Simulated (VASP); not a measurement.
# Mg (Fm-3m) in VASP: further runs

The runs below take Mg through single point, with PBEsol.

Everything below comes from runs of VASP 6.6.1. Logs are shortened: lines on timing, memory, paths and dates and some standing lists are left out, and cuts for length are marked.

### 1 The cell of the first run

The structure is cubic, space group Fm-3m (No. 225). Conventional cell: a = 3.732 Å, b = 3.732 Å, c = 3.732 Å, α = 90.00°, β = 90.00°, γ = 90.00°. Mg (site symmetry m-3m) has 12 Mg at 2.64 Å within 3.5 Å.

This isn't the form of Mg at room conditions, which is hcp.

### 2 Single point, PBEsol

File INCAR:

```
SYSTEM = Mg
PREC     = Accurate       ! precision mode
ENCUT    = 600            ! plane-wave cutoff, eV
EDIFF    = 1E-6           ! SCF threshold, eV
ISMEAR   = 1              ! smearing method
SIGMA    = 0.1            ! smearing width, eV
LREAL    = .FALSE.        ! projectors in reciprocal space
LASPH    = .TRUE.         ! aspherical terms in the spheres
NELM     = 120            ! most SCF steps
ALGO     = Normal         ! electronic algorithm
ISIF     = 2              ! what is computed and relaxed
LWAVE    = .FALSE.        ! write WAVECAR
LCHARG   = .TRUE.         ! write CHGCAR
GGA      = PS             ! functional
LELF     = .TRUE.         ! ELF
LVHAR    = .TRUE.       
NBANDS   = 7              ! bands
GGA_COMPAT= .FALSE.
```

File KPOINTS:

```
Automatic mesh
0
G
  7 7 7
  0 0 0
```

File POSCAR:

```
Mg
1.0
    0.0000000000      1.8660238140      1.8660238140
    1.8660238140      0.0000000000      1.8660238140
    1.8660238140      1.8660238140      0.0000000000
Mg
1
Direct
    0.0000000000      0.0000000000      0.0000000000
```

Potentials or basis: VASP PAW PBE potentials, release 64 (Mg).

The run is started by

```console
$ cat potpaw_PBE.64/Mg/POTCAR > POTCAR
$ mpirun -np 1 vasp_std > vasp.out
```

OUTCAR:

```text
SYSTEM = Mg
   PREC = Accurate
   ENCUT = 600
   EDIFF = 1E-6
   ISMEAR = 1
   LREAL = .FALSE.
   LASPH = .TRUE.
   NELM = 120
   ISIF = 2
   GGA = PS

 ion  position               nearest neighbor table
   1  0.000  0.000  0.000-

  LATTYP: Found a face centered cubic cell.
 ALAT       =     3.7320476280

  Lattice vectors:

 A1 = (   0.0000000000,   1.8660238140,   1.8660238140)
 A2 = (   1.8660238140,   0.0000000000,   1.8660238140)
 A3 = (   1.8660238140,   1.8660238140,   0.0000000000)

Analysis of symmetry for initial positions (statically):
=====================================================================
 Subroutine PRICEL returns:
 Original cell was already a primitive cell.

 Routine SETGRP: Setting up the symmetry group for a
 face centered cubic supercell.

 Subroutine GETGRP returns: Found 48 space group operations
 (whereof 48 operations were pure point group operations)
 out of a pool of 48 trial point group operations.

The static configuration has the point symmetry O_h .

Analysis of symmetry for dynamics (positions and initial velocities):
=====================================================================
 Subroutine PRICEL returns:
 Original cell was already a primitive cell.

 Routine SETGRP: Setting up the symmetry group for a
 face centered cubic supercell.

 Subroutine GETGRP returns: Found 48 space group operations
 (whereof 48 operations were pure point group operations)
 out of a pool of 48 trial point group operations.

The dynamic configuration has the point symmetry O_h .

 Subroutine INISYM returns: Found 48 space group operations
 (whereof 48 operations are pure point group operations),
 and found     1 'primitive' translations

----------------------------------------------------------------------------------------

                                     Primitive cell

  volume of cell :      12.9952

  direct lattice vectors                    reciprocal lattice vectors
     0.000000000  1.866023814  1.866023814    -0.267949421  0.267949421  0.267949421
     1.866023814  0.000000000  1.866023814     0.267949421 -0.267949421  0.267949421
     1.866023814  1.866023814  0.000000000     0.267949421  0.267949421 -0.267949421

  length of vectors
     2.638956185  2.638956185  2.638956185     0.464102011  0.464102011  0.464102011

  position of ions in fractional coordinates (direct lattice)
     0.000000000  0.000000000  0.000000000

  ion indices of the primitive-cell ions
   primitive index   ion index
                 1           1

----------------------------------------------------------------------------------------

 KPOINTS: Automatic mesh

Automatic generation of k-mesh.
 Grid dimensions read from file:
 generate k-points for:    7    7    7

 Generating k-lattice:

  Cartesian coordinates                     Fractional coordinates (reciprocal lattice)
    -0.038278489  0.038278489  0.038278489     0.142857143  0.000000000  0.000000000
     0.038278489 -0.038278489  0.038278489     0.000000000  0.142857143  0.000000000
     0.038278489  0.038278489 -0.038278489     0.000000000  0.000000000  0.142857143

  Length of vectors
     0.066300287  0.066300287  0.066300287

  Shift w.r.t. Gamma in fractional coordinates (k-lattice)
     0.000000000  0.000000000  0.000000000

 Subroutine IBZKPT returns following result:
 ===========================================

 Found     20 irreducible k-points:

 Following reciprocal coordinates:
            Coordinates               Weight
  0.000000  0.000000  0.000000      1.000000
  0.142857  0.000000  0.000000      8.000000
  0.285714  0.000000  0.000000      8.000000
  0.428571  0.000000  0.000000      8.000000
  0.142857  0.142857  0.000000      6.000000
  0.285714  0.142857  0.000000     24.000000
[... 12 lines left out ...]
 -0.428571  0.428571  0.142857     24.000000
 -0.285714  0.428571  0.142857     24.000000
   k-points           NKPTS =     20   k-points in BZ     NKDIM =     20   number of bands    NBANDS=      7
   number of dos      NEDOS =    301   number of ions     NIONS =      1
   total plane-waves  NPLWV =  13824
   dimension x,y,z NGX =    24 NGY =   24 NGZ =   24
   dimension x,y,z NGXF=    48 NGYF=   48 NGZF=   48
   ions per type =               1
   NGX,Y,Z   is equivalent  to a cutoff of  15.12, 15.12, 15.12 a.u.
   NGXF,Y,Z  is equivalent  to a cutoff of  30.24, 30.24, 30.24 a.u.
 SYSTEM =  Mg
   PREC   = accura    normal or accurate (medium, high low for compatibility)
   ISTART =      0    job   : 0-new  1-cont  2-samecut
   ICHARG =      2    charge: 1-file 2-atom 10-const
   ISPIN  =      1    spin polarized calculation?
   LNONCOLLINEAR =      F non collinear calculations
   LSORBIT =      F    spin-orbit coupling
   LASPH  =      T    aspherical Exc in radial PAW
   ENCUT  =  600.0 eV  44.10 Ry    6.64 a.u.   5.27  5.27  5.27*2*pi/ulx,y,z
   NELM   =    120;   NELMIN=  2; NELMDL= -5     # of ELM steps
   EDIFF  = 0.1E-05   stopping-criterion for ELM
   LREAL  =      F    real-space projection
   EDIFFG = 0.1E-04   stopping-criterion for IOM
   NSW    =      0    number of steps for IOM
   IBRION =     -1    ionic relax: 0-MD 1-quasi-New 2-CG
   NFREE  =      0    steps in history (QN), initial steepest desc. (CG)
   ISIF   =      2    stress and relaxation
   ISYM   =      2    0-nonsym 1-usesym 2-fastsym
   POTIM  = 0.5000    time-step for ionic-motion
   TEBEG  =    0.0;   TEEND  =   0.0 temperature during run
   PSTRESS=    0.0 pullay stress
   NELECT =       2.0000    total number of electrons
   NUPDOWN=      -1.0000    fix difference up-down
   EMIN   =  10.00;   EMAX   =-10.00  energy-range for DOS
   EFERMI =   0.00;   METHOD = LEGACY
   ISMEAR =     1;   SIGMA  =   0.10  broadening in eV -4-tet -1-fermi 0-gaus
   EFERMI_NEDOS =   21; number of points for ismear=-14 and -15
   IALGO  =     38    algorithm
   IMIX   =      4    mixing-type and parameters
     AMIX     =   0.40;   BMIX     =  1.00
     AMIX_MAG =   1.60;   BMIX_MAG =  1.00
  volume/ion in A,a.u.               =      13.00        87.70
  Fermi-wavevector in a.u.,A,eV,Ry     =   0.877319  1.657893 10.472255  0.769689
  Thomas-Fermi vector in A             =   1.997251
   LORBIT       =      0    0 simple, 1 ext, 2 COOP (PROOUT), +10 PAW based schemes
   GGA     = PS    functional components
   LHFCALC =     F    Hartree Fock is set to
   AEXX    =    0.0000 exact exchange contribution
   IVDW    =     0    specifies the selected vdW correction
   LEPSILON=     F    determine dielectric tensor
   LRPA    =     F    only Hartree local field effects (RPA)
 non-spin polarized calculation
 Methfessel and Paxton  Order N= 1 SIGMA  =   0.10
  energy-cutoff  :      600.00
  volume of cell :       13.00
 maximum number of plane-waves:       444
 NGX is ok and might be reduce to    24

 number of electron       2.0000000 magnetization

 Free energy of the ion-electron system (eV)
  ---------------------------------------------------
  ext. energy  EPLUGINS =         0.00000000
  ---------------------------------------------------
  free energy    TOTEN  =        -0.56298787 eV

  energy without entropy =       -0.56412225  energy(sigma->0) =       -0.56336600

 E-fermi :   6.6400     XC(G=0): -10.5387

 val. band max:        6.4921293450   @ k =  -0.4286   0.4286   0.0000
 cond. band min:       6.7069440754   @ k =   0.4286   0.0000   0.0000
 fundamental gap:      0.2148147304
 Fermi energy:         6.6399995465

 k-point     1 :       0.0000    0.0000    0.0000
  band No.  band energies     occupation
      1      -3.3675      2.00000
      2      22.6888      0.00000
      3      22.6888      0.00000
      4      22.6888      0.00000
      5      25.9382      0.00000
      6      28.3747      0.00000
      7      28.3747      0.00000

 k-point     2 :       0.1429    0.0000    0.0000
  band No.  band energies     occupation
      1      -2.7022      2.00000
      2      17.6429      0.00000
      3      22.3058      0.00000
      4      22.3058      0.00000
      5      26.2319      0.00000
      6      28.2164      0.00000
      7      28.2164      0.00000

 k-point     3 :       0.2857    0.0000    0.0000
  band No.  band energies     occupation
      1      -0.7559      2.00000
      2      11.7490      0.00000
      3      21.6015      0.00000
      4      21.6015      0.00000
      5      24.8711      0.00000
      6      26.6481      0.00000
      7      26.6481      0.00000

 k-point     4 :       0.4286    0.0000    0.0000
  band No.  band energies     occupation
      1       2.3080      2.00000
      2       6.7069      0.10250
      3      21.1019      0.00000
      4      21.1019      0.00000
      5      24.3490      0.00000
      6      25.6645      0.00000
      7      25.6645      0.00000

 k-point     5 :       0.1429    0.1429    0.0000
  band No.  band energies     occupation
      1      -2.4823      2.00000
      2      18.8191      0.00000
      3      20.6146      0.00000
      4      20.6146      0.00000
      5      23.1647      0.00000
      6      28.8478      0.00000
      7      31.5603      0.00000
[... 121 lines left out ...]
 k-point    18 :      -0.4286    0.2857    0.1429
  band No.  band energies     occupation
      1       3.8630      2.00000
      2       8.1061     -0.00000
      3      13.1221      0.00000
      4      16.9694      0.00000
      5      25.0516      0.00000
      6      26.8403      0.00000
      7      31.6804      0.00000

 k-point    19 :      -0.4286    0.4286    0.1429
  band No.  band energies     occupation
      1       4.8459      2.00000
      2       9.8572      0.00000
      3      10.6461      0.00000
      4      15.2381      0.00000
      5      21.8809      0.00000
      6      27.2009      0.00000
      7      32.5041      0.00000

 k-point    20 :      -0.2857    0.4286    0.1429
  band No.  band energies     occupation
      1       6.7811     -0.06276
      2       7.8748     -0.00000
      3       9.6716      0.00000
      4      14.9845      0.00000
      5      24.3910      0.00000
      6      29.5221      0.00000
      7      31.0329      0.00000

------------------------ aborting loop because EDIFF is reached ----------------------------------------

  FORCE on cell =-STRESS in cart. coord.  units (eV):
  Direction    XX          YY          ZZ          XY          YZ          ZX
  --------------------------------------------------------------------------------------
  -------------------------------------------------------------------------------------
  Total        4.9820866      4.9820866      4.9820866      0.0000000     -0.0000000      0.0000000
  in kB      614.2431378    614.2431378    614.2431378      0.0000000     -0.0000000      0.0000000
  external PRESSURE =     614.2431378 kB  Pullay stress =       0.0000000 kB

 VOLUME and BASIS-vectors are now :
 -----------------------------------------------------------------------------
  energy-cutoff  :      600.00
  volume of cell :       13.00
      direct lattice vectors                 reciprocal lattice vectors
     0.000000000  1.866023814  1.866023814    -0.267949421  0.267949421  0.267949421
     1.866023814  0.000000000  1.866023814     0.267949421 -0.267949421  0.267949421
     1.866023814  1.866023814  0.000000000     0.267949421  0.267949421 -0.267949421

 POSITION                                       TOTAL-FORCE (eV/Angst)
 -----------------------------------------------------------------------------------
      0.00000      0.00000      0.00000         0.000000      0.000000     -0.000000
 -----------------------------------------------------------------------------------
    total drift:                               -0.000000      0.000000      0.000000

  FREE ENERGIE OF THE ION-ELECTRON SYSTEM (eV)
  ---------------------------------------------------
  free  energy   TOTEN  =        -0.5629878684 eV

  energy  without entropy=       -0.5641222521  energy(sigma->0) =       -0.56336600
```

It took 2.8 s on 1 thread of Intel Xeon Platinum 8375C at 2.90GHz (Ice Lake), shared host; peak memory 0.13 GiB.

What came out:

- Free energy: -0.5630 eV
- Pressure: 61.4 GPa
- Band gap on the k mesh: zero (bands 1 and 2 overlap by 0.88 eV)

Levels at points of the mesh, in eV from the Fermi level:
| k point | band 1 | band 2 | band 3 | band 4 |
| --- | --- | --- | --- | --- |
| (0.00, 0.00, 0.00) | -10.01 | 16.05 | 16.05 | 16.05 |

Caveat: the k points lie up to 0.42 Å⁻¹ apart, too coarse for converged energies and pressures of a metal; the PAW data sets were made with another functional, which shifts forces and pressure a little.

### 3 Single point, PBEsol

This run uses another cell than the first one, of 16.77 Å³/atom.

File INCAR:

```
ALGO     = Normal         # electronic algorithm
EDIFF    = 1E-6           # SCF threshold, eV
ENCUT    = 600            # plane-wave cutoff, eV
GGA      = PS             # functional
GGA_COMPAT= False        
ISIF     = 2              # what is computed and relaxed
ISMEAR   = 1              # smearing method
LASPH    = True           # aspherical terms in the spheres
LCHARG   = False          # write CHGCAR
LREAL    = False          # projectors in reciprocal space
LWAVE    = False          # write WAVECAR
NBANDS   = 7              # bands
NELM     = 120            # most SCF steps
PREC     = Accurate       # precision mode
SIGMA    = 0.1            # smearing width, eV
```

File KPOINTS:

```
k-points
0
Gamma
  7 7 7
```

File POSCAR:

```
Mg
1.0
    0.0000000000      2.0317519551      2.0317519551
    2.0317519551      0.0000000000      2.0317519551
    2.0317519551      2.0317519551      0.0000000000
Mg
1
Direct
    0.0000000000      0.0000000000      0.0000000000
```

Potentials or basis: VASP PAW PBE potentials, release 64 (Mg).

The run is started by

```console
$ cat potpaw_PBE.64/Mg/POTCAR > POTCAR
$ mpirun -np 1 vasp_std > vasp.out
```

Wall time 2.2 s (1 thread of Intel Xeon Platinum 8375C at 2.90GHz (Ice Lake), shared host); peak memory 0.13 GiB.

It converged, with:

- Free energy: -1.4451 eV
- Pressure: 20.3 GPa
- Band gap on the k mesh: zero (bands 1 and 2 overlap by 1.02 eV)

Levels at points of the mesh, in eV from the Fermi level:
```
           k point  band 1  band 2  band 3  band 4  band 5  band 6
(0.00, 0.00, 0.00)   -8.51   14.30   14.30   14.30   17.09   18.12
```

Caveat: the k points lie up to 0.38 Å⁻¹ apart, too coarse for converged energies and pressures of a metal; the PAW data sets were made with another functional, which shifts forces and pressure a little.

(Continued in part 2 of 2.)

The gap in the log of VASP goes by the Fermi energy; the results here count the filled bands.